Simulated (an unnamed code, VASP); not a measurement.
Two plane-wave programs on C

The input POSCAR:

```
C
1.0
    2.5098396887      0.0000000000      0.0000000000
   -1.2549198443      2.1735849298      0.0000000000
    0.0000000000      0.0000000000      8.2803246060
C
8
Direct
   -0.0448235800     -0.0448235800      0.0929334766
    0.0000000000      0.0000000000      0.5929334766
    0.0000000000      0.0000000000      0.4070665234
    0.0000000000      0.0000000000      0.9070665234
    0.3333333333      0.6666666667      0.1554962099
    0.6666666667      0.3333333333      0.6554962099
    0.3333333333      0.6666666667      0.3445037901
    0.6666666667      0.3333333333      0.8445037901
```

The input INCAR.step1:

```
SYSTEM = C
PREC = Accurate ; ENCUT = 520
ISMEAR = 0 ; SIGMA = 0.05
LREAL = .False. ; LASPH = .True.
NELM = 80 ; NBANDS = 26
GGA = PE ; ALGO = Normal
EDIFF = 1E-4 ; LWAVE = .True.
LCHARG = .False.
```

File INCAR.step2:

```
SYSTEM = C
PREC = Accurate ; ENCUT = 520
EDIFF = 1E-6 ; ISMEAR = 0
SIGMA = 0.05 ; LREAL = .False.
LASPH = .True. ; NELM = 80
ALGO = Normal ; ISIF = 2
LWAVE = .False. ; LCHARG = .False.
METAGGA = R2SCAN ; LMIXTAU = .True.
NBANDS = 26 ; ISTART = 1
```

Contents of KPOINTS:

```
regular mesh
0
Gamma
  12 12 4
  0 0 0
```

Input for the unnamed code:

```yaml
crystal:
  lattice:
    - [2.5098396887, 0.0, 0.0]
    - [-1.2549198443, 2.1735849298, 0.0]
    - [0.0, 0.0, 8.280324606]
  atoms:
    - { symbol: C, position: [-0.04482358, -0.04482358, 0.0929334766] }
    - { symbol: C, position: [0.0, 0.0, 0.5929334766] }
    - { symbol: C, position: [0.0, 0.0, 0.4070665234] }
    - { symbol: C, position: [0.0, 0.0, 0.9070665234] }
    - { symbol: C, position: [0.3333333333, 0.6666666667, 0.1554962099] }
    - { symbol: C, position: [0.6666666667, 0.3333333333, 0.6554962099] }
    - { symbol: C, position: [0.3333333333, 0.6666666667, 0.3445037901] }
    - { symbol: C, position: [0.6666666667, 0.3333333333, 0.8445037901] }
basis:
  ecutwfc: 500
kpoints:
  mp_grid: { grid: [12, 12, 4] }
hamiltonian:
  xc: r2scan
scf:
  occupations: { method: gaussian, width: 0.05 }
output:
  forces: true
  stress: true
  eigenvalues: true
  write_density: true
  write_potential: true
  elf: true
  volumetric_format: npy
```

Alike in both runs: task single point; functional r2SCAN; k mesh 12 × 12 × 4; occupations gaussian, width 0.05 eV; no spin polarisation.

|  | VASP | unnamed code |
| --- | --- | --- |
| version | VASP 6.6.1 | unnamed code |
| potentials or method | VASP PAW PBE potentials, release 64 (C) | scalar-relativistic, plane waves, PAW |
| plane-wave cutoff (eV) | 520 | 500 |
| valence electrons in the cell | 32 | 32 |

```tsv
	VASP	unnamed code	unnamed code less VASP
gap on the k mesh at the Fermi level (eV)	3.93	3.95	+0.021
least direct gap on the mesh (eV)	4.28	4.31	+0.038
pressure (GPa)	2.3	1.2	-1.10
traceless stress, the component that is largest in VASP (GPa)	-1.22	-1.17	+0.053
rms of the force components (eV/Å)	1.188	1.182	-0.0061
```

VASP's potentials were made for PBE, not for r2SCAN. Atom by atom the forces differ by 0.007 eV/Å (rms over components).

Cost of the runs:

|  | unnamed code | VASP |
| --- | --- | --- |
| wall time | 35 s | not given |
| run on | 2 threads | 1 core |
| processor | Arm Neoverse V2 | virtual AMD Turin |
| launch command | `dft run input.yaml --threads 2 --pin off --max-ram 5120MiB --backend cpu --events-out ev --progress --plain --runs-dir out` | `mpirun -np 1 vasp_std > vasp.out` |

Each time is that of a single run on a shared host, so it is rough. A time includes anything else that the run computed. The unnamed code was a development build. These times show the scale of the cost.
